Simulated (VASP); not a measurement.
Input of a VASP 6.6.1 run:

File POSCAR:

```
SrO
1.0
    0.0000000000      2.5663000000      2.5663000000
    2.5663000000      0.0000000000      2.5663000000
    2.5663000000      2.5663000000      0.0000000000
Sr O
1 1
Direct
    0.5000000000      0.5000000000      0.5000000000
    0.0000000000      0.0000000000      0.0000000000
```

INCAR.step1

```
SYSTEM = SrO
PREC = Accurate
ENCUT = 520
EDIFF = 1E-5
ISMEAR = 0
SIGMA = 0.01
LREAL = .False.
LASPH = .True.
NELM = 120
ALGO = Normal
ISIF = 2
LWAVE = .True.
LCHARG = .False.
NBANDS = 15
GGA = PE
GGA_COMPAT = .False.
```

The input INCAR.step2:

```
SYSTEM = SrO
PREC = Accurate
ENCUT = 520
EDIFF = 1E-6
ISMEAR = 0
SIGMA = 0.01
LREAL = .False.
LASPH = .True.
NELM = 120
ALGO = Normal
ISIF = 2
LWAVE = .False.
LCHARG = .False.
GGA = PE
LHFCALC = .True.
AEXX = 0.25
PRECFOCK = Normal
NBANDS = 15
ISTART = 1
GGA_COMPAT = .False.
```

KPOINTS

```
regular mesh
0
Gamma
  4 4 4
  0 0 0
```

Potentials or basis: VASP PAW PBE potentials, release 64 (Sr_sv, O).

Command:

```sh
$ cat potpaw_PBE.64/Sr_sv/POTCAR potpaw_PBE.64/O/POTCAR > POTCAR
$ cp INCAR.step1 INCAR
$ mpirun -np 1 vasp_std > vasp.out
$ cp INCAR.step2 INCAR
$ mpirun -np 1 vasp_std > vasp.out
```

Q: Estimate the band gap on the k mesh.

A: 5.50 eV (least direct gap 5.60 eV).

Q: Predict the pressure.

A: 1.6 GPa.

Caveat: the k points lie up to 0.53 Å⁻¹ apart; the PAW data sets were made with another functional, which shifts forces and pressure a little. A k mesh can miss the band edges.

The PBE0 single point behind this (2 atoms in its input) took 7.5 min on one MPI rank of Intel Xeon (Emerald Rapids). The host was shared with other jobs.
